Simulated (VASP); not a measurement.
# C (P6_3/mmc) in VASP: a series of runs, part 2 of 2

VASP 6.6.1. The steps go on from the part before.

## Step 3: Relaxation of cell and atoms, PBEsol

This run uses another cell than the first one, of 5.70 Å³/atom.

The input, INCAR:

```
SYSTEM = C
  ALGO = Normal
  EDIFF = 1E-6
  EDIFFG = -0.005
  ENCUT = 600
  GGA = PS
  IBRION = 2
  ISIF = 3
  ISMEAR = -1
  LASPH = .True.
  LCHARG = .False.
  LREAL = .False.
  LWAVE = .False.
  NELM = 80
  NSW = 80
  PREC = Accurate
  SIGMA = 0.02
```

The input, KPOINTS:

```
k-points
0
Gamma
  12 12 4
  0 0 0
```

The input, POSCAR:

```
C
1.0
    2.5179974807      0.0000000000      0.0000000000
   -1.2589987404      2.1806497850      0.0000000000
    0.0000000000      0.0000000000      8.3044643019
C
8
Direct
    0.0000000000      0.0000000000      0.0007812096
    0.3333333333      0.6666666667      0.2492781312
    0.0000000000      0.0000000000      0.5007812096
    0.6666666667      0.3333333333      0.7492781312
    0.0000000000      0.0000000000      0.1867187904
    0.3333333333      0.6666666667      0.4382218688
    0.0000000000      0.0000000000      0.6867187904
    0.6666666667      0.3333333333      0.9382218688
```

Potentials or basis: VASP PAW PBE potentials, release 64 (C).

Started as:

```
$ cat potpaw_PBE.64/C/POTCAR > POTCAR
$ mpirun -np 1 vasp_std > vasp.out
```

OUTCAR:

```text
SYSTEM = C
   EDIFF = 1E-6
   EDIFFG = -0.005
   ENCUT = 600
   GGA = PS
   IBRION = 2
   ISIF = 3
   ISMEAR = -1
   LASPH = .True.
   LREAL = .False.
   NELM = 80
   NSW = 80
   PREC = Accurate

 ion  position               nearest neighbor table
   1  0.000  0.000  0.001-   8 1.54   8 1.54   8 1.54   5 1.54
   2  0.333  0.667  0.249-   5 1.54   5 1.54   5 1.54   6 1.57
   3  0.000  0.000  0.501-   6 1.54   6 1.54   6 1.54   7 1.54
   4  0.667  0.333  0.749-   7 1.54   7 1.54   7 1.54   8 1.57
   5  0.000  0.000  0.187-   2 1.54   2 1.54   2 1.54   1 1.54
   6  0.333  0.667  0.438-   3 1.54   3 1.54   3 1.54   2 1.57
   7  0.000  0.000  0.687-   4 1.54   4 1.54   4 1.54   3 1.54
   8  0.667  0.333  0.938-   1 1.54   1 1.54   1 1.54   4 1.57

  LATTYP: Found a hexagonal cell.
 ALAT       =     2.5179974807
 C/A-ratio  =     3.2980431337

  Lattice vectors:

 A1 = (   2.5179974807,   0.0000000000,   0.0000000000)
 A2 = (  -1.2589987404,   2.1806497850,   0.0000000000)
 A3 = (   0.0000000000,   0.0000000000,   8.3044643019)

Analysis of symmetry for initial positions (statically):
=====================================================================
 Subroutine PRICEL returns:
 Original cell was already a primitive cell.

 Routine SETGRP: Setting up the symmetry group for a
 hexagonal supercell.

 Subroutine GETGRP returns: Found 24 space group operations
 (whereof  6 operations were pure point group operations)
 out of a pool of 24 trial point group operations.

The static configuration has the point symmetry C_3v.
 The point group associated with its full space group is D_6h.

Analysis of symmetry for dynamics (positions and initial velocities):
=====================================================================
 Subroutine PRICEL returns:
 Original cell was already a primitive cell.

 Routine SETGRP: Setting up the symmetry group for a
 hexagonal supercell.

 Subroutine GETGRP returns: Found 24 space group operations
 (whereof  6 operations were pure point group operations)
 out of a pool of 24 trial point group operations.

The dynamic configuration has the point symmetry C_3v.
 The point group associated with its full space group is D_6h.

 Subroutine INISYM returns: Found 24 space group operations
 (whereof  6 operations are pure point group operations),
 and found     1 'primitive' translations

----------------------------------------------------------------------------------------

                                     Primitive cell

  volume of cell :      45.5987

  direct lattice vectors                    reciprocal lattice vectors
     2.517997481  0.000000000  0.000000000     0.397140985  0.229289455  0.000000000
    -1.258998740  2.180649785  0.000000000     0.000000000  0.458578909  0.000000000
     0.000000000  0.000000000  8.304464302     0.000000000  0.000000000  0.120417159

  length of vectors
     2.517997481  2.517997481  8.304464302     0.458578909  0.458578909  0.120417159

  position of ions in fractional coordinates (direct lattice)
     0.000000000  0.000000000  0.000781210
     0.333333333  0.666666667  0.249278131
[... 49 lines left out ...]
  0.250000  0.000000  0.000000      6.000000
  0.333333  0.000000  0.000000      6.000000
  0.416667  0.000000  0.000000      6.000000
[... 16 lines left out ...]
  0.250000  0.000000  0.250000     12.000000
  0.333333  0.000000  0.250000     12.000000
 [... further k-points ...]
   k-points           NKPTS =     57   k-points in BZ     NKDIM =     57   number of bands    NBANDS=     21
   number of dos      NEDOS =    301   number of ions     NIONS =      8
   total plane-waves  NPLWV =  28000
   dimension x,y,z NGX =    20 NGY =   20 NGZ =   70
   dimension x,y,z NGXF=    40 NGYF=   40 NGZF=  140
   ions per type =               8
   NGX,Y,Z   is equivalent  to a cutoff of  13.20, 13.20, 14.01 a.u.
   NGXF,Y,Z  is equivalent  to a cutoff of  26.41, 26.41, 28.03 a.u.
 SYSTEM =  C
   PREC   = accura    normal or accurate (medium, high low for compatibility)
   ISTART =      0    job   : 0-new  1-cont  2-samecut
   ICHARG =      2    charge: 1-file 2-atom 10-const
   ISPIN  =      1    spin polarized calculation?
   LNONCOLLINEAR =      F non collinear calculations
   LSORBIT =      F    spin-orbit coupling
   LASPH  =      T    aspherical Exc in radial PAW
   ENCUT  =  600.0 eV  44.10 Ry    6.64 a.u.   5.03  5.03 16.59*2*pi/ulx,y,z
   NELM   =     80;   NELMIN=  2; NELMDL= -5     # of ELM steps
   EDIFF  = 0.1E-05   stopping-criterion for ELM
   LREAL  =      F    real-space projection
   EDIFFG = -.5E-02   stopping-criterion for IOM
   NSW    =     80    number of steps for IOM
   IBRION =      2    ionic relax: 0-MD 1-quasi-New 2-CG
   NFREE  =      1    steps in history (QN), initial steepest desc. (CG)
   ISIF   =      3    stress and relaxation
   ISYM   =      2    0-nonsym 1-usesym 2-fastsym
   POTIM  = 0.5000    time-step for ionic-motion
   TEBEG  =    0.0;   TEEND  =   0.0 temperature during run
   PSTRESS=    0.0 pullay stress
   NELECT =      32.0000    total number of electrons
   NUPDOWN=      -1.0000    fix difference up-down
   EMIN   =  10.00;   EMAX   =-10.00  energy-range for DOS
   EFERMI =   0.00;   METHOD = LEGACY
   ISMEAR =    -1;   SIGMA  =   0.02  broadening in eV -4-tet -1-fermi 0-gaus
   EFERMI_NEDOS =   21; number of points for ismear=-14 and -15
   IALGO  =     38    algorithm
   IMIX   =      4    mixing-type and parameters
     AMIX     =   0.40;   BMIX     =  1.00
     AMIX_MAG =   1.60;   BMIX_MAG =  1.00
  volume/ion in A,a.u.               =       5.70        38.46
  Fermi-wavevector in a.u.,A,eV,Ry     =   1.454813  2.749198 28.796475  2.116481
  Thomas-Fermi vector in A             =   2.571920
   LORBIT       =      0    0 simple, 1 ext, 2 COOP (PROOUT), +10 PAW based schemes
   GGA     = PS    functional components
   LHFCALC =     F    Hartree Fock is set to
   AEXX    =    0.0000 exact exchange contribution
   IVDW    =     0    specifies the selected vdW correction
   LEPSILON=     F    determine dielectric tensor
   LRPA    =     F    only Hartree local field effects (RPA)
 conjugate gradient relaxation of ions
 non-spin polarized calculation
  energy-cutoff  :      600.00
  volume of cell :       45.60
 maximum number of plane-waves:      1548
 NGX is ok and might be reduce to    20

--------------------------------------- Ionic step        1  -------------------------------------------

 number of electron      31.9999999 magnetization

 Free energy of the ion-electron system (eV)
  ---------------------------------------------------
  ext. energy  EPLUGINS =         0.00000000
  ---------------------------------------------------
  free energy    TOTEN  =       -76.93998073 eV

  energy without entropy =      -76.93998073  energy(sigma->0) =      -76.93998073

------------------------ aborting loop because EDIFF is reached ----------------------------------------

  FORCE on cell =-STRESS in cart. coord.  units (eV):
  Direction    XX          YY          ZZ          XY          YZ          ZX
  --------------------------------------------------------------------------------------
  -------------------------------------------------------------------------------------
  Total       -1.7590267     -1.7590267     -1.7180965      0.0000000      0.0000000     -0.0000000
  in kB      -61.8059339    -61.8059339    -60.3677914      0.0000000      0.0000000     -0.0000000
  external PRESSURE =     -61.3265531 kB  Pullay stress =       0.0000000 kB
[... 197 lines left out ...]
--------------------------------------- Ionic step        6  -------------------------------------------

 number of electron      31.9999999 magnetization

 Free energy of the ion-electron system (eV)
  ---------------------------------------------------
  ext. energy  EPLUGINS =         0.00000000
  ---------------------------------------------------
  free energy    TOTEN  =       -76.95225091 eV

  energy without entropy =      -76.95225091  energy(sigma->0) =      -76.95225091

 E-fermi :  10.4091     XC(G=0): -13.4755

 val. band max:        9.9782638265   @ k =   0.0000   0.0000   0.0000
 cond. band min:      14.4062147925   @ k =   0.4167   0.0000   0.0000
 fundamental gap:      4.4279509660
 Fermi energy:        10.4091123091

 k-point     1 :       0.0000    0.0000    0.0000
  band No.  band energies     occupation
      1     -11.8178      2.00000
      2     -10.1599      2.00000
      3     -10.0562      2.00000
      4      -6.0416      2.00000
      5      -3.7435      2.00000
      6       3.0423      2.00000
[... 565 lines left out ...]
     20      17.3817      0.00000
     21      17.9892      0.00000

 [... further k-points ...]

------------------------ aborting loop because EDIFF is reached ----------------------------------------

  FORCE on cell =-STRESS in cart. coord.  units (eV):
  Direction    XX          YY          ZZ          XY          YZ          ZX
  --------------------------------------------------------------------------------------
  -------------------------------------------------------------------------------------
  Total        0.0069139      0.0069139      0.0163170     -0.0000000     -0.0000000      0.0000000
  in kB        0.2463729      0.2463729      0.5814495     -0.0000000     -0.0000000      0.0000000
  external PRESSURE =       0.3580651 kB  Pullay stress =       0.0000000 kB
[... 23 lines left out ...]
  FREE ENERGIE OF THE ION-ELECTRON SYSTEM (eV)
  ---------------------------------------------------
  free  energy   TOTEN  =       -76.9522509143 eV

  energy  without entropy=      -76.9522509143  energy(sigma->0) =      -76.95225091

 reached required accuracy - stopping structural energy minimisation
```

Wall time 2.3 min (1 thread of Intel Xeon Platinum 8259CL at 2.50GHz (Skylake/Cascade Lake), shared host); peak memory 0.19 GiB.

What came out:

```yaml
Free_energy: -76.9523 eV
Relaxed_volume: 5.62 Å³/atom
Relaxed_cell: a = 2.506 Å, b = 2.506 Å, c = 8.266 Å, α = 90.00°, β = 90.00°, γ = 120.00°
Space_group_after_relaxing_to_0.1_Å: P6_3/mmc (No. 194)
Energy_gained_by_relaxing: 1.5 meV/atom
Ionic_steps: 6
Pressure_after_relaxing: 0.0 GPa
Band_gap_on_the_k_mesh: 4.43 eV (least direct gap 5.26 eV)
```

Forces in eV/Å, atoms in the order of the input:
```
C    0.000  0.000 -0.003
C    0.000  0.000  0.000
C    0.000  0.000 -0.003
C    0.000  0.000  0.000
C    0.000  0.000  0.003
C    0.000  0.000  0.000
C    0.000  0.000  0.003
C    0.000  0.000  0.000
```

Step by step:
| step | energy change (eV) | largest force (eV/Å) | pressure (GPa) | volume (Å³) |
| --- | --- | --- | --- | --- |
| 1 | 0.0000 | 0.0043 | -6.13 | 45.60 |
| 2 | 0.0078 | 0.0244 | 8.26 | 44.17 |
| 3 | -0.0123 | 0.0111 | -0.02 | 44.97 |
| 4 | -0.0123 | 0.0114 | 0.08 | 44.96 |
| 5 | -0.0123 | 0.0193 | -0.06 | 44.97 |
| 6 | -0.0123 | 0.0026 | 0.04 | 44.96 |

Final structure:
```
C
1.0
     2.50609    0.00000    0.00000
    -1.25304    2.17033    0.00000
     0.00000    0.00000    8.26640
C
8
Cartesian
  1.2530 2.1703 0.0066
  0.0000 1.4469 2.0608
  -1.2530 2.1703 4.1398
  1.2530 0.7234 6.1940
  0.0000 0.0000 1.5433
  0.0000 1.4469 3.6223
  0.0000 0.0000 5.6765
  1.2530 0.7234 7.7555
```

Caveat: the PAW data sets were made with another functional, which shifts forces and pressure a little.

## Step 4: Relaxation of cell and atoms, LDA

This run uses another cell than the first one, of 5.70 Å³/atom.

The input, INCAR:

```
SYSTEM = C
ALGO = Normal ; EDIFF = 1E-7
EDIFFG = -0.005 ; ENCUT = 600
GGA = CA ; IBRION = 2
ISIF = 3 ; ISMEAR = -1
LASPH = .True. ; LCHARG = .False.
LREAL = .False. ; LWAVE = .False.
NELM = 100 ; NSW = 80
PREC = Accurate ; SIGMA = 0.02
```

KPOINTS is that of step 3.

POSCAR is that of step 3.

Potentials or basis: VASP PAW LDA potentials, release 64 (C).

Started as:

```
$ cat potpaw_LDA.64/C/POTCAR > POTCAR
$ mpirun -np 1 vasp_std > vasp.out
```

OUTCAR:

```text
SYSTEM = C
   EDIFF = 1E-7
   EDIFFG = -0.005
   ENCUT = 600
   GGA = CA
   IBRION = 2
   ISIF = 3
   ISMEAR = -1
   LASPH = .True.
   LREAL = .False.
   NELM = 100
   NSW = 80
   PREC = Accurate

 ion  position               nearest neighbor table
   1  0.000  0.000  0.001-   8 1.54   8 1.54   8 1.54   5 1.54
   2  0.333  0.667  0.249-   5 1.54   5 1.54   5 1.54   6 1.57
   3  0.000  0.000  0.501-   6 1.54   6 1.54   6 1.54   7 1.54
   4  0.667  0.333  0.749-   7 1.54   7 1.54   7 1.54   8 1.57
   5  0.000  0.000  0.187-   2 1.54   2 1.54   2 1.54   1 1.54
   6  0.333  0.667  0.438-   3 1.54   3 1.54   3 1.54   2 1.57
   7  0.000  0.000  0.687-   4 1.54   4 1.54   4 1.54   3 1.54
   8  0.667  0.333  0.938-   1 1.54   1 1.54   1 1.54   4 1.57

  LATTYP: Found a hexagonal cell.
 ALAT       =     2.5179974807
 C/A-ratio  =     3.2980431337

  Lattice vectors:

 A1 = (   2.5179974807,   0.0000000000,   0.0000000000)
 A2 = (  -1.2589987404,   2.1806497850,   0.0000000000)
 A3 = (   0.0000000000,   0.0000000000,   8.3044643019)

Analysis of symmetry for initial positions (statically):
[... 192 lines left out ...]
  FORCE on cell =-STRESS in cart. coord.  units (eV):
  Direction    XX          YY          ZZ          XY          YZ          ZX
  --------------------------------------------------------------------------------------
  -------------------------------------------------------------------------------------
  Total       -4.0097152     -4.0097152     -3.9208626      0.0000000      0.0000000      0.0000000
  in kB     -140.8871147   -140.8871147   -137.7651489      0.0000000      0.0000000      0.0000000
  external PRESSURE =    -139.8464594 kB  Pullay stress =       0.0000000 kB
[... 281 lines left out ...]
--------------------------------------- Ionic step        8  -------------------------------------------

 number of electron      31.9999999 magnetization

 Free energy of the ion-electron system (eV)
  ---------------------------------------------------
  ext. energy  EPLUGINS =         0.00000000
  ---------------------------------------------------
  free energy    TOTEN  =       -80.94349680 eV

  energy without entropy =      -80.94349680  energy(sigma->0) =      -80.94349680

 E-fermi :  10.6468     XC(G=0): -13.6276

 val. band max:       10.2581867212   @ k =   0.0000   0.0000   0.0000
 cond. band min:      14.8382143967   @ k =   0.4167   0.0000   0.0000
 fundamental gap:      4.5800276756
 Fermi energy:        10.6468016422

 k-point     1 :       0.0000    0.0000    0.0000
  band No.  band energies     occupation
      1     -11.5737      2.00000
      2      -9.9025      2.00000
      3      -9.7970      2.00000
      4      -5.6898      2.00000
      5      -3.5587      2.00000
      6       3.3215      2.00000
[... 565 lines left out ...]
     20      17.7831      0.00000
     21      18.4300      0.00000

 [... further k-points ...]

------------------------ aborting loop because EDIFF is reached ----------------------------------------

  FORCE on cell =-STRESS in cart. coord.  units (eV):
  Direction    XX          YY          ZZ          XY          YZ          ZX
  --------------------------------------------------------------------------------------
  -------------------------------------------------------------------------------------
  Total       -0.0004320     -0.0004320      0.0002309      0.0000000      0.0000000      0.0000000
  in kB       -0.0156700     -0.0156700      0.0083743      0.0000000      0.0000000      0.0000000
  external PRESSURE =      -0.0076553 kB  Pullay stress =       0.0000000 kB
[... 23 lines left out ...]
  FREE ENERGIE OF THE ION-ELECTRON SYSTEM (eV)
  ---------------------------------------------------
  free  energy   TOTEN  =       -80.9434968035 eV

  energy  without entropy=      -80.9434968035  energy(sigma->0) =      -80.94349680

 reached required accuracy - stopping structural energy minimisation
```

It took 2.8 min on 1 thread of Intel Xeon Platinum 8259CL at 2.50GHz (Skylake/Cascade Lake), shared host; peak memory 0.17 GiB.

Results:

```
Free energy                           : -80.9435 eV
Relaxed volume                        : 5.52 Å³/atom
Relaxed cell                          : a = 2.491 Å, b = 2.491 Å, c = 8.219 Å, α = 90.00°, β = 90.00°, γ = 120.00°
Space group after relaxing (to 0.1 Å) : P6_3/mmc (No. 194)
Energy gained by relaxing             : 8.0 meV/atom
Ionic steps                           : 8
Pressure after relaxing               : 0.0 GPa
Band gap on the k mesh                : 4.58 eV (least direct gap 5.32 eV)
```

Step by step:
```
step  energy change (eV)  largest force (eV/Å)  pressure (GPa)  volume (Å³)
   1              0.0000                0.0140          -13.98        45.60
   2              0.0474                0.0942           20.67        42.39
   3             -0.0638                0.0293           -0.15        44.19
   4             -0.0638                0.0302            0.15        44.16
   5             -0.0637                0.0548            0.16        44.16
   6             -0.0639                0.0043            0.15        44.16
   7             -0.0639                0.0047           -0.12        44.18
   8             -0.0639                0.0007            0.00        44.17
```

Final structure:
```
C
1.0
     2.49115    0.00000    0.00000
    -1.24557    2.15740    0.00000
     0.00000    0.00000    8.21885
C
8
Direct
  0.00000 0.00000 0.00081
  0.33333 0.66667 0.24930
  0.00000 0.00000 0.50081
  0.66667 0.33333 0.74930
  0.00000 0.00000 0.18669
  0.33333 0.66667 0.43820
  0.00000 0.00000 0.68669
  0.66667 0.33333 0.93820
```

Levels at points of the mesh, in eV from the valence-band top:
```tsv
k point	band 14	band 15	band 16	band 17	band 18	band 19
(0.00, 0.00, 0.00)	-0.24	0.00	0.00	5.32	5.32	5.49
(0.50, 0.00, 0.00)	-4.77	-3.78	-3.03	4.64	5.63	6.02
(0.00, 0.00, 0.50)	-0.67	-0.67	-0.67	6.10	6.10	6.10
(0.50, 0.00, 0.50)	-4.84	-3.75	-3.75	4.98	4.98	6.98
```

## Step 5: Summary

```tsv
level	potentials or basis	cell	gap on the mesh (eV)	pressure (GPa)	relaxed volume (Å³/atom)
PBE	VASP PAW PBE potentials, release 64 (C)	relaxed from a = 2.482, b = 2.482, c = 8.107 Å, angles 90.0, 90.0, 120.0°, 8 atoms, atomic positions A	4.53	0.0	5.70
PBEsol	VASP PAW PBE potentials, release 64 (C)	relaxed from a = 2.518, b = 2.518, c = 8.304 Å, angles 90.0, 90.0, 120.0°, 8 atoms, atomic positions B	4.43	0.0	5.62
LDA	VASP PAW LDA potentials, release 64 (C)	relaxed from a = 2.518, b = 2.518, c = 8.304 Å, angles 90.0, 90.0, 120.0°, 8 atoms, atomic positions B	4.58	0.0	5.52
```

Alike in all rows: task relaxation of cell and atoms; no spin polarisation; k mesh 12 × 12 × 4; cutoff (eV) 600; smearing fermi-dirac 0.02 eV.

Caveats: the PAW data sets were made with another functional, which shifts forces and pressure a little (at least some runs).

Total energies depend on the potentials used, so only differences within one code and one set of settings carry meaning.
